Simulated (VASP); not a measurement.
# AlRu in VASP: single point with PBE+D3(BJ)

Aim: the single point of AlRu with PBE+D3(BJ).

Program: VASP 6.6.1. These are calculated values, not measurements. Logs are shortened: lines on timing, memory, paths and dates and some standing lists are left out, and cuts for length are marked.

## (1) The cell of the first run

The cell holds a slab with vacuum, 8 atoms: a = 3.004 Å, b = 4.248 Å, c = 28.062 Å, α = 90.00°, β = 90.00°, γ = 90.00°.

## (2) Single point, PBE+D3(BJ)

INCAR reads:

```
SYSTEM = AlRu
ALGO = Normal
DIPOL = 0.5 0.5 0.327
EDIFF = 1E-6
ENCUT = 400
GGA = PE
GGA_COMPAT = .False.
IDIPOL = 3
ISIF = 2
ISMEAR = 1
IVDW = 12
LASPH = .True.
LCHARG = .False.
LDIPOL = .True.
LREAL = .False.
LWAVE = .False.
NBANDS = 44
NELM = 120
NELMDL = -8
PREC = Accurate
SIGMA = 0.1
```

KPOINTS reads:

```
k-points
0
Gamma
  12 8 1
  0 0 0
```

POSCAR reads:

```
AlRu
1.0
    3.0037824999      0.0000000000      0.0000000000
    0.0000000000      4.2479899697      0.0000000000
    0.0000000000      0.0000000000     28.0620453403
Ru Al
4 4
Direct
    0.0000000000      0.0000000000      0.2138119274
    0.0000000000      0.5000000000      0.2887243452
    0.0000000000      0.0000000000      0.3652845318
    0.0000000000      0.5000000000      0.4431367044
    0.5000000000      0.5000000000      0.2138119274
    0.5000000000      0.0000000000      0.2895632251
    0.5000000000      0.5000000000      0.3634210301
    0.5000000000      0.0000000000      0.4389443356
```

Potentials or basis: VASP PAW PBE potentials, release 64 (Ru_pv, Al).

The run is started by

```bash
cat potpaw_PBE.64/Ru_pv/POTCAR potpaw_PBE.64/Al/POTCAR > POTCAR
mpirun -np 1 vasp_std > vasp.out
```

OUTCAR:

```text
SYSTEM = AlRu
   EDIFF = 1E-6
   ENCUT = 400
   GGA = PE
   ISIF = 2
   ISMEAR = 1
   IVDW = 12
   LASPH = .True.
   LREAL = .False.
   NELM = 120
   NELMDL = -8
   PREC = Accurate
 IVDW          = 12

 ion  position               nearest neighbor table
   1  0.000  0.000  0.214-   5 2.60   5 2.60   5 2.60   5 2.60   6 2.60   6 2.60   2 2.99   2 2.99

   2  0.000  0.500  0.289-   7 2.58   7 2.58   5 2.58   5 2.58   6 2.60   6 2.60   6 2.60   6 2.60
                             1 2.99   1 2.99   3 3.02   3 3.02
   3  0.000  0.000  0.365-   8 2.56   8 2.56   7 2.60   7 2.60   7 2.60   7 2.60   6 2.60   6 2.60
                             2 3.02   2 3.02   4 3.05   4 3.05
   4  0.000  0.500  0.443-   8 2.60   8 2.60   8 2.60   8 2.60   7 2.69   7 2.69   3 3.05   3 3.05

   5  0.500  0.500  0.214-   2 2.58   2 2.58   1 2.60   1 2.60   1 2.60   1 2.60   6 3.01   6 3.01

   6  0.500  0.000  0.290-   2 2.60   2 2.60   2 2.60   2 2.60   3 2.60   3 2.60   1 2.60   1 2.60
                             7 2.97   7 2.97   5 3.01   5 3.01
   7  0.500  0.500  0.363-   2 2.58   2 2.58   3 2.60   3 2.60   3 2.60   3 2.60   4 2.69   4 2.69
                             6 2.97   6 2.97   8 3.00   8 3.00
   8  0.500  0.000  0.439-   3 2.56   3 2.56   4 2.60   4 2.60   4 2.60   4 2.60   7 3.00   7 3.00

  LATTYP: Found a simple orthorhombic cell.
 ALAT       =     3.0037824999
 B/A-ratio  =     1.4142135690
 C/A-ratio  =     9.3422361110

  Lattice vectors:

 A1 = (   3.0037824999,   0.0000000000,   0.0000000000)
 A2 = (   0.0000000000,   4.2479899697,   0.0000000000)
 A3 = (   0.0000000000,   0.0000000000,  28.0620453403)

Analysis of symmetry for initial positions (statically):
=====================================================================
 Subroutine PRICEL returns:
 Original cell was already a primitive cell.

 Routine SETGRP: Setting up the symmetry group for a
 simple orthorhombic supercell.

 Subroutine GETGRP returns: Found  4 space group operations
 (whereof  4 operations were pure point group operations)
 out of a pool of  8 trial point group operations.

The static configuration has the point symmetry C_2v.

Analysis of symmetry for dynamics (positions and initial velocities):
=====================================================================
 Subroutine PRICEL returns:
 Original cell was already a primitive cell.

 Routine SETGRP: Setting up the symmetry group for a
 simple orthorhombic supercell.

 Subroutine GETGRP returns: Found  4 space group operations
 (whereof  4 operations were pure point group operations)
[... 129 lines left out ...]
   ISMEAR =     1;   SIGMA  =   0.10  broadening in eV -4-tet -1-fermi 0-gaus
   EFERMI_NEDOS =   21; number of points for ismear=-14 and -15
   IALGO  =     38    algorithm
   IMIX   =      4    mixing-type and parameters
     AMIX     =   0.40;   BMIX     =  1.00
     AMIX_MAG =   1.60;   BMIX_MAG =  1.00
  volume/ion in A,a.u.               =      44.76       302.05
  Fermi-wavevector in a.u.,A,eV,Ry     =   0.940995  1.778223 12.047576  0.885472
  Thomas-Fermi vector in A             =   2.068462
   LORBIT       =      0    0 simple, 1 ext, 2 COOP (PROOUT), +10 PAW based schemes
   GGA     = PE    functional components
   LHFCALC =     F    Hartree Fock is set to
   AEXX    =    0.0000 exact exchange contribution
   IVDW    =    12    specifies the selected vdW correction
   LEPSILON=     F    determine dielectric tensor
   LRPA    =     F    only Hartree local field effects (RPA)
 non-spin polarized calculation
 Methfessel and Paxton  Order N= 1 SIGMA  =   0.10
  energy-cutoff  :      400.00
  volume of cell :      358.07
 maximum number of plane-waves:      6608
 NGX is ok and might be reduce to    20
   NGX =  9   NGY = 13   NGZ = 91

 dipolmoment           0.000000      0.000000     -0.001065 electrons x Angstroem

 number of electron      67.9999978 magnetization

 dipolmoment           0.000000      0.000000      0.002785 electrons x Angstroem

 Free energy of the ion-electron system (eV)
  ---------------------------------------------------
  ext. energy  EPLUGINS =         0.00000000
  ---------------------------------------------------
  free energy    TOTEN  =       -53.44264917 eV

  energy without entropy =      -53.43901027  energy(sigma->0) =      -53.44143621

 E-fermi :   0.0177     XC(G=0):  -4.5290

 val. band max:        0.0014154502   @ k =   0.4167   0.2500   0.0000
 cond. band min:       0.0231488003   @ k =   0.0833   0.1250   0.0000
 fundamental gap:      0.0217333501
 Fermi energy:         0.0177133337

 k-point     1 :       0.0000    0.0000    0.0000
  band No.  band energies     occupation
      1     -41.9772      2.00000
      2     -41.9771      2.00000
      3     -41.9005      2.00000
      4     -41.8986      2.00000
      5     -41.8350      2.00000
      6     -41.8188      2.00000
[... 1117 lines left out ...]
     43       5.5940      0.00000
     44       5.9499      0.00000

 [... further k-points ...]

------------------------ aborting loop because EDIFF is reached ----------------------------------------

 vacuum level on the upper side and lower side of the slab       (xc-potential included)        -0.147        -0.186

 Edisp (eV)   -2.95910

 E8    (eV) :    -1.3904

  FORCE on cell =-STRESS in cart. coord.  units (eV):
  Direction    XX          YY          ZZ          XY          YZ          ZX
  --------------------------------------------------------------------------------------
  -------------------------------------------------------------------------------------
  Total      -8.27927    -9.55871    -3.69882     0.00000     0.00000     0.00000
  in kB     -37.04514   -42.76995   -16.55016     0.00000     0.00000     0.00000
  external pressure =      -32.12 kB  Pullay stress =        0.00 kB

 VOLUME and BASIS-vectors are now :
 -----------------------------------------------------------------------------
  energy-cutoff  :      400.00
  volume of cell :      358.07
      direct lattice vectors                 reciprocal lattice vectors
     3.003782500  0.000000000  0.000000000     0.332913585  0.000000000  0.000000000
     0.000000000  4.247989970  0.000000000     0.000000000  0.235405452  0.000000000
     0.000000000  0.000000000 28.062045340     0.000000000  0.000000000  0.035635321

 POSITION                                       TOTAL-FORCE (eV/Angst)
 -----------------------------------------------------------------------------------
      0.00000      0.00000      6.00000         0.000000      0.000000      0.144108
      0.00000      2.12399      8.10220         0.000000      0.000000      0.320011
      0.00000      0.00000     10.25063         0.000000      0.000000     -0.306733
      0.00000      2.12399     12.43532         0.000000      0.000000     -0.841288
      1.50189      2.12399      6.00000         0.000000      0.000000      0.088200
      1.50189      0.00000      8.12574         0.000000      0.000000      0.035801
      1.50189      2.12399     10.19834         0.000000      0.000000      0.416126
      1.50189      0.00000     12.31768         0.000000      0.000000      0.143775
 -----------------------------------------------------------------------------------
    total drift:                               -0.000000      0.000000      0.000167

  FREE ENERGIE OF THE ION-ELECTRON SYSTEM (eV)
  ---------------------------------------------------
  free  energy   TOTEN  =       -56.4017444963 eV

  energy  without entropy=      -56.3981055939  energy(sigma->0) =      -56.40053153

 vacuum level on the upper side and lower side of the slab         4.577         4.537
```

Wall time 17 min (1 thread of Oxide Virtual Turin-like, shared host); peak memory 0.47 GiB.

What came out:

- Free energy: -56.4017 eV
- Largest force: 0.841 eV/Å
- Band gap on the k mesh: zero (bands 34 and 35 overlap by 1.49 eV)
- Dispersion energy per atom: -0.370 eV

Forces in eV/Å, atoms in the order of the input:
```
Ru   0.000  0.000  0.144
Ru   0.000  0.000  0.320
Ru   0.000  0.000 -0.307
Ru   0.000  0.000 -0.841
Al   0.000  0.000  0.088
Al   0.000  0.000  0.036
Al   0.000  0.000  0.416
Al   0.000  0.000  0.144
```

Levels at points of the mesh, in eV from the Fermi level:
```
           k point  band 31  band 32  band 33  band 34  band 35  band 36  band 37  band 38
(0.00, 0.00, 0.00)    -0.61    -0.23    -0.14    -0.11     0.01     0.07     0.14     0.28
(0.50, 0.00, 0.00)    -0.41     0.11     0.65     0.87     1.06     2.16     2.24     2.35
(0.00, 0.50, 0.00)    -0.86    -0.86    -0.13    -0.08     0.27     0.28     0.56     0.62
(0.50, 0.50, 0.00)    -0.50    -0.43    -0.39    -0.35     0.57     0.63     1.19     1.24
```

The gap in the log of VASP goes by the Fermi energy; the results here count the filled bands.